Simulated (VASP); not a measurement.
# ZrGeSe (P4/nmm) in VASP: single point with LDA

Aim: the single point of ZrGeSe with LDA.

Everything below comes from runs of VASP 6.6.1. Logs are shortened: lines on timing, memory, paths and dates and some standing lists are left out, and cuts for length are marked.

### 1 The cell of the first run

The structure is tetragonal, space group P4/nmm (No. 129). The conventional cell has a = 3.679 Å, b = 3.679 Å, c = 8.288 Å, α = 90.00°, β = 90.00°, γ = 90.00°. Zr (site symmetry 4mm) has 5 Se at 2.78 to 2.97 Å and 4 Ge at 2.85 Å and 4 Zr at 3.68 Å within 3.7 Å. Ge (site symmetry -4m2) has 4 Ge at 2.60 Å and 4 Zr at 2.85 Å within 3.4 Å. Within 3.7 Å of Se (site symmetry 4mm) lie 5 Zr at 2.78 to 2.97 Å and 8 Se at 3.28 to 3.68 Å and 4 Ge at 3.64 Å.

### 2 Single point, LDA

INCAR

```
PREC = Accurate ; ENCUT = 500
EDIFF = 1E-6 ; ISMEAR = 1
SIGMA = 0.15 ; LREAL = False
LASPH = True ; NELM = 120
ALGO = Normal ; ISIF = 2
LWAVE = False ; LCHARG = True
LELF = True ; LVHAR = True
NBANDS = 41 ; GGA_COMPAT = False
```

KPOINTS

```
regular mesh
0
Gamma
  8 8 4
```

POSCAR

```
ZrGeSe
1.0
    3.6792359546      0.0000000000      0.0000000000
    0.0000000000      3.6792359546      0.0000000000
    0.0000000000      0.0000000000      8.2882847418
Zr Ge Se
2 2 2
Direct
    0.0000000000      0.5000000000      0.2622741359
    0.5000000000      0.0000000000      0.7377258641
    0.0000000000      0.0000000000      0.0000000000
    0.5000000000      0.5000000000      0.0000000000
    0.0000000000      0.5000000000      0.6209032118
    0.5000000000      0.0000000000      0.3790967882
```

Potentials or basis: VASP PAW LDA potentials, release 64 (Zr_sv, Ge_d, Se).

On the command line:

```bash
cat potpaw_LDA.64/Zr_sv/POTCAR potpaw_LDA.64/Ge_d/POTCAR potpaw_LDA.64/Se/POTCAR > POTCAR
mpirun -np 1 vasp_std > vasp.out
```

OUTCAR:

```text
PREC = Accurate
   ENCUT = 500
   EDIFF = 1E-6
   ISMEAR = 1
   LREAL = False
   LASPH = True
   NELM = 120
   ISIF = 2

 ion  position               nearest neighbor table
   1  0.000  0.500  0.262-   6 2.78   6 2.78   6 2.78   6 2.78   4 2.85   4 2.85   3 2.85   3 2.85
                             5 2.97
   2  0.500  0.000  0.738-   5 2.78   5 2.78   5 2.78   5 2.78   4 2.85   3 2.85   3 2.85   4 2.85
                             6 2.97
   3  0.000  0.000  0.000-   4 2.60   4 2.60   4 2.60   4 2.60   2 2.85   2 2.85   1 2.85   1 2.85

   4  0.500  0.500  0.000-   3 2.60   3 2.60   3 2.60   3 2.60   2 2.85   1 2.85   1 2.85   2 2.85

   5  0.000  0.500  0.621-   2 2.78   2 2.78   2 2.78   2 2.78   1 2.97
   6  0.500  0.000  0.379-   1 2.78   1 2.78   1 2.78   1 2.78   2 2.97

  LATTYP: Found a simple tetragonal cell.
 ALAT       =     3.6792359546
 C/A-ratio  =     2.2527190004

  Lattice vectors:

 A1 = (   3.6792359546,   0.0000000000,   0.0000000000)
 A2 = (   0.0000000000,   3.6792359546,   0.0000000000)
 A3 = (   0.0000000000,   0.0000000000,   8.2882847418)

Analysis of symmetry for initial positions (statically):
=====================================================================
 Subroutine PRICEL returns:
 Original cell was already a primitive cell.

 Routine SETGRP: Setting up the symmetry group for a
 simple tetragonal supercell.

 Subroutine GETGRP returns: Found 16 space group operations
 (whereof  8 operations were pure point group operations)
 out of a pool of 16 trial point group operations.

The static configuration has the point symmetry D_2d.
 The point group associated with its full space group is D_4h.

Analysis of symmetry for dynamics (positions and initial velocities):
=====================================================================
 Subroutine PRICEL returns:
 Original cell was already a primitive cell.

 Routine SETGRP: Setting up the symmetry group for a
 simple tetragonal supercell.

 Subroutine GETGRP returns: Found 16 space group operations
 (whereof  8 operations were pure point group operations)
 out of a pool of 16 trial point group operations.

The dynamic configuration has the point symmetry D_2d.
 The point group associated with its full space group is D_4h.

 Subroutine INISYM returns: Found 16 space group operations
 (whereof  8 operations are pure point group operations),
 and found     1 'primitive' translations

----------------------------------------------------------------------------------------

                                     Primitive cell

  volume of cell :     112.1967

  direct lattice vectors                    reciprocal lattice vectors
     3.679235955  0.000000000  0.000000000     0.271795561  0.000000000  0.000000000
     0.000000000  3.679235955  0.000000000     0.000000000  0.271795561  0.000000000
     0.000000000  0.000000000  8.288284742     0.000000000  0.000000000  0.120652226

  length of vectors
     3.679235955  3.679235955  8.288284742     0.271795561  0.271795561  0.120652226

  position of ions in fractional coordinates (direct lattice)
     0.000000000  0.500000000  0.262274136
     0.500000000  0.000000000  0.737725864
     0.000000000  0.000000000  0.000000000
     0.500000000  0.500000000  0.000000000
     0.000000000  0.500000000  0.620903212
     0.500000000  0.000000000  0.379096788

  ion indices of the primitive-cell ions
   primitive index   ion index
                 1           1
                 2           2
                 3           3
                 4           4
                 5           5
                 6           6

----------------------------------------------------------------------------------------

 KPOINTS: regular mesh

Automatic generation of k-mesh.
 Grid dimensions read from file:
 generate k-points for:    8    8    4

 Generating k-lattice:

  Cartesian coordinates                     Fractional coordinates (reciprocal lattice)
     0.033974445  0.000000000  0.000000000     0.125000000  0.000000000  0.000000000
     0.000000000  0.033974445  0.000000000     0.000000000  0.125000000  0.000000000
     0.000000000  0.000000000  0.030163056     0.000000000  0.000000000  0.250000000

  Length of vectors
     0.033974445  0.033974445  0.030163056

  Shift w.r.t. Gamma in fractional coordinates (k-lattice)
     0.000000000  0.000000000  0.000000000

 Subroutine IBZKPT returns following result:
 ===========================================

 Found     45 irreducible k-points:

 Following reciprocal coordinates:
            Coordinates               Weight
  0.000000  0.000000  0.000000      1.000000
  0.125000  0.000000  0.000000      4.000000
  0.250000  0.000000  0.000000      4.000000
  0.375000  0.000000  0.000000      4.000000
  0.500000  0.000000  0.000000      2.000000
  0.125000  0.125000  0.000000      4.000000
[... 16 lines left out ...]
  0.375000  0.125000  0.250000     16.000000
  0.500000  0.125000  0.250000      8.000000
 [... further k-points ...]
   k-points           NKPTS =     45   k-points in BZ     NKDIM =     45   number of bands    NBANDS=     41
   number of dos      NEDOS =    301   number of ions     NIONS =      6
   total plane-waves  NPLWV =  47040
   dimension x,y,z NGX =    28 NGY =   28 NGZ =   60
   dimension x,y,z NGXF=    56 NGYF=   56 NGZF=  120
   ions per type =               2   2   2
   NGX,Y,Z   is equivalent  to a cutoff of  12.65, 12.65, 12.03 a.u.
   NGXF,Y,Z  is equivalent  to a cutoff of  25.30, 25.30, 24.07 a.u.
 SYSTEM =  unknown system
   PREC   = accura    normal or accurate (medium, high low for compatibility)
   ISTART =      0    job   : 0-new  1-cont  2-samecut
   ICHARG =      2    charge: 1-file 2-atom 10-const
   ISPIN  =      1    spin polarized calculation?
   LNONCOLLINEAR =      F non collinear calculations
   LSORBIT =      F    spin-orbit coupling
   LASPH  =      T    aspherical Exc in radial PAW
   ENCUT  =  500.0 eV  36.75 Ry    6.06 a.u.   6.71  6.71 15.11*2*pi/ulx,y,z
   NELM   =    120;   NELMIN=  2; NELMDL= -5     # of ELM steps
   EDIFF  = 0.1E-05   stopping-criterion for ELM
   LREAL  =      F    real-space projection
   EDIFFG = 0.1E-04   stopping-criterion for IOM
   NSW    =      0    number of steps for IOM
   IBRION =     -1    ionic relax: 0-MD 1-quasi-New 2-CG
   NFREE  =      0    steps in history (QN), initial steepest desc. (CG)
   ISIF   =      2    stress and relaxation
   ISYM   =      2    0-nonsym 1-usesym 2-fastsym
   POTIM  = 0.5000    time-step for ionic-motion
   TEBEG  =    0.0;   TEEND  =   0.0 temperature during run
   PSTRESS=    0.0 pullay stress
   NELECT =      64.0000    total number of electrons
   NUPDOWN=      -1.0000    fix difference up-down
   EMIN   =  10.00;   EMAX   =-10.00  energy-range for DOS
   EFERMI =   0.00;   METHOD = LEGACY
   ISMEAR =     1;   SIGMA  =   0.15  broadening in eV -4-tet -1-fermi 0-gaus
   EFERMI_NEDOS =   21; number of points for ismear=-14 and -15
   IALGO  =     38    algorithm
   IMIX   =      4    mixing-type and parameters
     AMIX     =   0.40;   BMIX     =  1.00
     AMIX_MAG =   1.60;   BMIX_MAG =  1.00
  volume/ion in A,a.u.               =      18.70       126.19
  Fermi-wavevector in a.u.,A,eV,Ry     =   1.357714  2.565707 25.080793  1.843386
  Thomas-Fermi vector in A             =   2.484609
   LORBIT       =      0    0 simple, 1 ext, 2 COOP (PROOUT), +10 PAW based schemes
   GGA     = CA    functional components
   LHFCALC =     F    Hartree Fock is set to
   AEXX    =    0.0000 exact exchange contribution
   IVDW    =     0    specifies the selected vdW correction
   LEPSILON=     F    determine dielectric tensor
   LRPA    =     F    only Hartree local field effects (RPA)
 non-spin polarized calculation
 Methfessel and Paxton  Order N= 1 SIGMA  =   0.15
  energy-cutoff  :      500.00
  volume of cell :      112.20
 maximum number of plane-waves:      2920
 NGX is ok and might be reduce to    28

 number of electron      64.0000021 magnetization

 Free energy of the ion-electron system (eV)
  ---------------------------------------------------
  ext. energy  EPLUGINS =         0.00000000
  ---------------------------------------------------
  free energy    TOTEN  =       -44.26823701 eV

  energy without entropy =      -44.27338806  energy(sigma->0) =      -44.26995403

 E-fermi :   8.6820     XC(G=0): -11.6326

 val. band max:        8.5602266225   @ k =   0.2500   0.1250   0.0000
 cond. band min:       8.7299874461   @ k =   0.2500   0.0000   0.5000
 fundamental gap:      0.1697608236
 Fermi energy:         8.6820371066

 k-point     1 :       0.0000    0.0000    0.0000
  band No.  band energies     occupation
      1     -40.6871      2.00000
      2     -40.6861      2.00000
      3     -18.9347      2.00000
      4     -18.8967      2.00000
      5     -18.8459      2.00000
      6     -18.8459      2.00000
[... 33 lines left out ...]
     40      12.5162      0.00000
     41      12.5218      0.00000

 k-point     2 :       0.1250    0.0000    0.0000
  band No.  band energies     occupation
      1     -40.6857      2.00000
      2     -40.6847      2.00000
      3     -18.9308      2.00000
      4     -18.8952      2.00000
      5     -18.8723      2.00000
      6     -18.8721      2.00000
[... 33 lines left out ...]
     40      11.8660      0.00000
     41      12.5485      0.00000

 k-point     3 :       0.2500    0.0000    0.0000
  band No.  band energies     occupation
      1     -40.6822      2.00000
      2     -40.6815      2.00000
      3     -18.9419      2.00000
      4     -18.9367      2.00000
      5     -18.9137      2.00000
      6     -18.8917      2.00000
[... 33 lines left out ...]
     40      11.6411     -0.00000
     41      12.4817      0.00000

 k-point     4 :       0.3750    0.0000    0.0000
  band No.  band energies     occupation
      1     -40.6787      2.00000
      2     -40.6783      2.00000
      3     -19.0015      2.00000
      4     -19.0000      2.00000
      5     -18.9036      2.00000
      6     -18.8903      2.00000
[... 825 lines left out ...]
     40      11.7495      0.00000
     41      12.5759      0.00000

 k-point    23 :       0.3750    0.1250    0.2500
  band No.  band energies     occupation
      1     -40.6772      2.00000
      2     -40.6770      2.00000
      3     -18.9962      2.00000
      4     -18.9951      2.00000
      5     -18.8989      2.00000
      6     -18.8896      2.00000
[... 33 lines left out ...]
     40      12.1175      0.00000
     41      12.4736      0.00000

 k-point    24 :       0.5000    0.1250    0.2500
  band No.  band energies     occupation
      1     -40.6757      2.00000
      2     -40.6757      2.00000
      3     -19.0209      2.00000
      4     -19.0209      2.00000
      5     -18.8914      2.00000
      6     -18.8914      2.00000
[... 33 lines left out ...]
     40      11.6598     -0.00000
     41      12.8251      0.00000

 [... further k-points ...]
[... 5 lines left out ...]
  --------------------------------------------------------------------------------------
  -------------------------------------------------------------------------------------
  Total       -1.7681400     -1.7681400     -1.7462099      0.0000000      0.0000000     -0.0000000
  in kB      -25.2491808    -25.2491808    -24.9360162      0.0000000      0.0000000     -0.0000000
  external PRESSURE =     -25.1447926 kB  Pullay stress =       0.0000000 kB

 VOLUME and BASIS-vectors are now :
 -----------------------------------------------------------------------------
  energy-cutoff  :      500.00
  volume of cell :      112.20
      direct lattice vectors                 reciprocal lattice vectors
     3.679235955  0.000000000  0.000000000     0.271795561  0.000000000  0.000000000
     0.000000000  3.679235955  0.000000000     0.000000000  0.271795561  0.000000000
     0.000000000  0.000000000  8.288284742     0.000000000  0.000000000  0.120652226

 POSITION                                       TOTAL-FORCE (eV/Angst)
 -----------------------------------------------------------------------------------
      0.00000      1.83962      2.17380        -0.000000      0.000000      0.011385
      1.83962      0.00000      6.11448         0.000000      0.000000     -0.011385
      0.00000      0.00000      0.00000         0.000000      0.000000      0.000000
      1.83962      1.83962      0.00000        -0.000000      0.000000      0.000000
      0.00000      1.83962      5.14622        -0.000000      0.000000     -0.003663
      1.83962      0.00000      3.14206         0.000000     -0.000000      0.003663
 -----------------------------------------------------------------------------------
    total drift:                                0.000000      0.000000      0.000000

  FREE ENERGIE OF THE ION-ELECTRON SYSTEM (eV)
  ---------------------------------------------------
  free  energy   TOTEN  =       -44.2682370131 eV

  energy  without entropy=      -44.2733880622  energy(sigma->0) =      -44.26995403
```

Run time: 4.4 min. Hardware: 1 thread of Intel Xeon 8481C, shared host; peak memory 0.29 GiB.

What came out:

* Free energy: -44.2682 eV
* Pressure: -2.5 GPa
* Largest force: 0.011 eV/Å
* Band gap on the k mesh: zero (bands 32 and 33 overlap by 0.55 eV)

Forces on the atoms (eV/Å):
```
Zr   0.000  0.000  0.011
Zr   0.000  0.000 -0.011
Ge   0.000  0.000  0.000
Ge   0.000  0.000  0.000
Se   0.000  0.000 -0.004
Se   0.000  0.000  0.004
```

Levels at points of the mesh, in eV from the Fermi level:
```tsv
k point	band 30	band 31	band 32	band 33	band 34	band 35
(0.00, 0.00, 0.00)	-1.76	-1.76	-0.85	-0.33	0.21	1.09
(0.50, 0.00, 0.00)	-1.89	-0.62	-0.62	0.54	0.54	1.84
(0.50, 0.50, 0.00)	-3.67	-2.26	-2.26	2.66	2.66	2.68
(0.00, 0.00, 0.50)	-2.48	-1.68	-1.68	0.06	0.70	1.12
(0.50, 0.00, 0.50)	-1.76	-0.37	-0.37	0.72	0.72	1.80
(0.50, 0.50, 0.50)	-3.44	-2.25	-2.25	1.28	1.28	2.68
```

The gap in the log of VASP goes by the Fermi energy; the results here count the filled bands.